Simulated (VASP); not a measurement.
# MgO2 (P-1) in VASP: single point with PBEsol

Aim: the single point of MgO2 with PBEsol.

Program: VASP 6.6.1. These are calculated values, not measurements. Logs are shortened: lines on timing, memory, paths and dates and some standing lists are left out, and cuts for length are marked.

## 1. The cell of the first run

The typed cell holds 6 atoms: a = 3.168 Å, b = 3.911 Å, c = 5.033 Å, α = 105.50°, β = 90.00°, γ = 90.00°.

## 2. Single point, PBEsol (atoms displaced along several vibrational modes)

File INCAR:

```
SYSTEM = MgO2
ALGO = Normal ; EDIFF = 1E-6
ENCUT = 600 ; GGA = PS
GGA_COMPAT = .FALSE. ; ISIF = 2
ISMEAR = 0 ; LASPH = .TRUE.
LCHARG = .TRUE. ; LELF = .TRUE.
LREAL = .FALSE. ; LVHAR = .TRUE.
LWAVE = .FALSE. ; NBANDS = 23
NELM = 120 ; PREC = Accurate
SIGMA = 0.05
```

File KPOINTS:

```
k-points
0
G
  8 8 6
  0 0 0
```

File POSCAR:

```
MgO2
1.0
   -1.5839843869      2.7435414365      0.0000000000
    1.5839843869      0.9145138122      3.4568788297
    3.1679687738      1.8290276243     -3.4568788297
Mg O
2 4
Direct
   -0.0232325522     -0.0121676021      0.0033622057
    0.5232325522      0.5121676021      0.4966377943
    0.0221898050      0.8670578246      0.5725244570
    0.4778101950      0.3496783258      0.0691074678
    0.0221898050      0.1503216742      0.4308925322
    0.4778101950      0.6329421754      0.9274755430
```

Potentials or basis: VASP PAW PBE potentials, release 64 (Mg, O).

On the command line:

```
$ cat potpaw_PBE.64/Mg/POTCAR potpaw_PBE.64/O/POTCAR > POTCAR
$ mpirun -np 1 vasp_std > vasp.out
```

OUTCAR:

```text
SYSTEM = MgO2
   EDIFF = 1E-6
   ENCUT = 600
   GGA = PS
   ISIF = 2
   ISMEAR = 0
   LASPH = .TRUE.
   LREAL = .FALSE.
   NELM = 120
   PREC = Accurate

 ion  position               nearest neighbor table
   1  0.977  0.988  0.003-   6 2.07   6 2.08   5 2.08   4 2.09   4 2.09   3 2.10   2 3.08   2 3.12
                             2 3.23   2 3.26
   2  0.523  0.512  0.497-   3 2.07   3 2.08   4 2.08   5 2.09   5 2.09   6 2.10   1 3.08   1 3.12
                             1 3.23   1 3.26
   3  0.022  0.867  0.573-   5 1.47   2 2.07   2 2.08   1 2.10
   4  0.478  0.350  0.069-   6 1.47   2 2.08   1 2.09   1 2.09
   5  0.022  0.150  0.431-   3 1.47   1 2.08   2 2.09   2 2.09
   6  0.478  0.633  0.927-   4 1.47   1 2.07   1 2.08   2 2.10

  LATTYP: Found a simple monoclinic cell.
 ALAT       =     3.9109274212
 B/A-ratio  =     0.8100300600
 C/A-ratio  =     1.2869144098
 COS(beta)  =    -0.2671904978

  Lattice vectors:

 A1 = (   1.5839843869,   0.9145138122,   3.4568788297)
 A2 = (   1.5839843869,  -2.7435414365,   0.0000000000)
 A3 = (   3.1679687738,   1.8290276243,  -3.4568788297)

Analysis of symmetry for initial positions (statically):
=====================================================================
 Subroutine PRICEL returns:
 Original cell was already a primitive cell.

 Routine SETGRP: Setting up the symmetry group for a
 simple monoclinic supercell.

 Subroutine GETGRP returns: Found  2 space group operations
 (whereof  1 operations were pure point group operations)
 out of a pool of  4 trial point group operations.

The static configuration has the point symmetry C_1 .
 The point group associated with its full space group is S_2 .

Analysis of symmetry for dynamics (positions and initial velocities):
=====================================================================
 Subroutine PRICEL returns:
 Original cell was already a primitive cell.

 Routine SETGRP: Setting up the symmetry group for a
 simple monoclinic supercell.

 Subroutine GETGRP returns: Found  2 space group operations
 (whereof  1 operations were pure point group operations)
 out of a pool of  4 trial point group operations.

The dynamic configuration has the point symmetry C_1 .
 The point group associated with its full space group is S_2 .

 Subroutine INISYM returns: Found  2 space group operations
 (whereof  1 operations are pure point group operations),
[... 99 lines left out ...]
   LNONCOLLINEAR =      F non collinear calculations
   LSORBIT =      F    spin-orbit coupling
   LASPH  =      T    aspherical Exc in radial PAW
   ENCUT  =  600.0 eV  44.10 Ry    6.64 a.u.   6.33  7.81 10.05*2*pi/ulx,y,z
   NELM   =    120;   NELMIN=  2; NELMDL= -5     # of ELM steps
   EDIFF  = 0.1E-05   stopping-criterion for ELM
   LREAL  =      F    real-space projection
   EDIFFG = 0.1E-04   stopping-criterion for IOM
   NSW    =      0    number of steps for IOM
   IBRION =     -1    ionic relax: 0-MD 1-quasi-New 2-CG
   NFREE  =      0    steps in history (QN), initial steepest desc. (CG)
   ISIF   =      2    stress and relaxation
   ISYM   =      2    0-nonsym 1-usesym 2-fastsym
   POTIM  = 0.5000    time-step for ionic-motion
   TEBEG  =    0.0;   TEEND  =   0.0 temperature during run
   PSTRESS=    0.0 pullay stress
   NELECT =      28.0000    total number of electrons
   NUPDOWN=      -1.0000    fix difference up-down
   EMIN   =  10.00;   EMAX   =-10.00  energy-range for DOS
   EFERMI =   0.00;   METHOD = LEGACY
   ISMEAR =     0;   SIGMA  =   0.05  broadening in eV -4-tet -1-fermi 0-gaus
   EFERMI_NEDOS =   21; number of points for ismear=-14 and -15
   IALGO  =     38    algorithm
   IMIX   =      4    mixing-type and parameters
     AMIX     =   0.40;   BMIX     =  1.00
     AMIX_MAG =   1.60;   BMIX_MAG =  1.00
  volume/ion in A,a.u.               =      10.02        67.59
  Fermi-wavevector in a.u.,A,eV,Ry     =   1.269186  2.398414 21.916720  1.610833
  Thomas-Fermi vector in A             =   2.402241
   LORBIT       =      0    0 simple, 1 ext, 2 COOP (PROOUT), +10 PAW based schemes
   GGA     = PS    functional components
   LHFCALC =     F    Hartree Fock is set to
   AEXX    =    0.0000 exact exchange contribution
   IVDW    =     0    specifies the selected vdW correction
   LEPSILON=     F    determine dielectric tensor
   LRPA    =     F    only Hartree local field effects (RPA)
 non-spin polarized calculation
 Gauss-broadening in eV      SIGMA  =   0.05
  energy-cutoff  :      600.00
  volume of cell :       60.09
 maximum number of plane-waves:      2033
 NGX is ok and might be reduce to    28
   NGX = 13   NGY = 15   NGZ = 21

 number of electron      27.9999997 magnetization

 Free energy of the ion-electron system (eV)
  ---------------------------------------------------
  ext. energy  EPLUGINS =         0.00000000
  ---------------------------------------------------
  free energy    TOTEN  =       -34.40038678 eV

  energy without entropy =      -34.40038678  energy(sigma->0) =      -34.40038678

 E-fermi :   3.2015     XC(G=0): -10.6207

 val. band max:        2.9747965672   @ k =   0.0000   0.5000   0.5000
 cond. band min:       5.4124198096   @ k =   0.0000   0.5000   0.5000
 fundamental gap:      2.4376232423
 Fermi energy:         3.2015107704

 k-point     1 :       0.0000    0.0000    0.0000
  band No.  band energies     occupation
      1     -18.7259      2.00000
      2     -18.0704      2.00000
      3     -12.3010      2.00000
      4     -11.5204      2.00000
      5      -5.0721      2.00000
      6      -3.3065      2.00000
[... 613 lines left out ...]
     22      14.6890      0.00000
     23      17.0970      0.00000

 [... further k-points ...]
[... 5 lines left out ...]
  --------------------------------------------------------------------------------------
  -------------------------------------------------------------------------------------
  Total       -0.4154129     -0.4261491      0.4503962      0.0757069      0.0159465      0.0071868
  in kB      -11.0760267    -11.3622821     12.0087749      2.0185502      0.4251755      0.1916183
  external PRESSURE =      -3.4765113 kB  Pullay stress =       0.0000000 kB

 VOLUME and BASIS-vectors are now :
 -----------------------------------------------------------------------------
  energy-cutoff  :      600.00
  volume of cell :       60.09
      direct lattice vectors                 reciprocal lattice vectors
    -1.583984387  2.743541437  0.000000000    -0.157829839  0.273369299 -0.000000000
     1.583984387  0.914513812  3.456878830     0.157829839  0.091123100  0.192852194
     3.167968774  1.829027624 -3.456878830     0.157829839  0.091123100 -0.096426097

 POSITION                                       TOTAL-FORCE (eV/Angst)
 -----------------------------------------------------------------------------------
      0.02818      3.58934      3.40319        -0.074479      0.218413      0.223486
      1.55581      2.81226      0.05368         0.074479     -0.218413     -0.223486
      3.15200      1.90098      1.01817         0.033665     -0.144382     -0.308721
      0.01597      1.75708      0.96990         0.002601      0.165055     -0.178146
      1.56801      0.98646     -0.96990        -0.002601     -0.165055      0.178146
      3.18394      3.58610     -1.01817        -0.033665      0.144382      0.308721
 -----------------------------------------------------------------------------------
    total drift:                                0.000000      0.000000     -0.000000

  FREE ENERGIE OF THE ION-ELECTRON SYSTEM (eV)
  ---------------------------------------------------
  free  energy   TOTEN  =       -34.4003867752 eV

  energy  without entropy=      -34.4003867752  energy(sigma->0) =      -34.40038678
```

Run time: 5.7 min. Hardware: 1 thread of Oxide Virtual Turin-like, shared host; peak memory 0.35 GiB.

What came out:

```yaml
Free_energy: -34.4004 eV
Pressure: -0.3 GPa
Largest_force: 0.342 eV/Å
Band_gap_on_the_k_mesh: 2.44 eV
```

Forces in eV/Å, atoms in the order of the input:
```
Mg  -0.074  0.218  0.223
Mg   0.074 -0.218 -0.223
O    0.034 -0.144 -0.309
O    0.003  0.165 -0.178
O   -0.003 -0.165  0.178
O   -0.034  0.144  0.309
```

Levels at points of the mesh, in eV from the valence-band top:
| k point | band 12 | band 13 | band 14 | band 15 | band 16 | band 17 |
| --- | --- | --- | --- | --- | --- | --- |
| (0.00, 0.00, 0.00) | -0.87 | -0.85 | -0.18 | 3.68 | 4.51 | 5.05 |
| (0.50, 0.00, 0.00) | -1.52 | -1.46 | -1.29 | 4.48 | 4.65 | 8.64 |
| (0.00, 0.50, 0.00) | -0.85 | -0.64 | -0.63 | 3.49 | 3.59 | 6.93 |
| (0.50, 0.50, 0.00) | -2.28 | -0.17 | -0.16 | 3.69 | 3.69 | 7.59 |
| (0.00, 0.00, 0.50) | -1.56 | -0.52 | -0.43 | 4.22 | 4.28 | 6.81 |
| (0.50, 0.00, 0.50) | -1.33 | -1.22 | -1.21 | 4.34 | 4.35 | 8.39 |
| (0.00, 0.50, 0.50) | -1.21 | -0.04 | 0.00 | 2.44 | 4.35 | 4.80 |
| (0.50, 0.50, 0.50) | -2.01 | -0.71 | -0.51 | 3.71 | 3.97 | 9.01 |

Caveat: the cell differs from its parent crystal (atoms displaced along several vibrational modes); the PAW data sets were made with another functional, which shifts forces and pressure a little. A k mesh can miss the band edges.
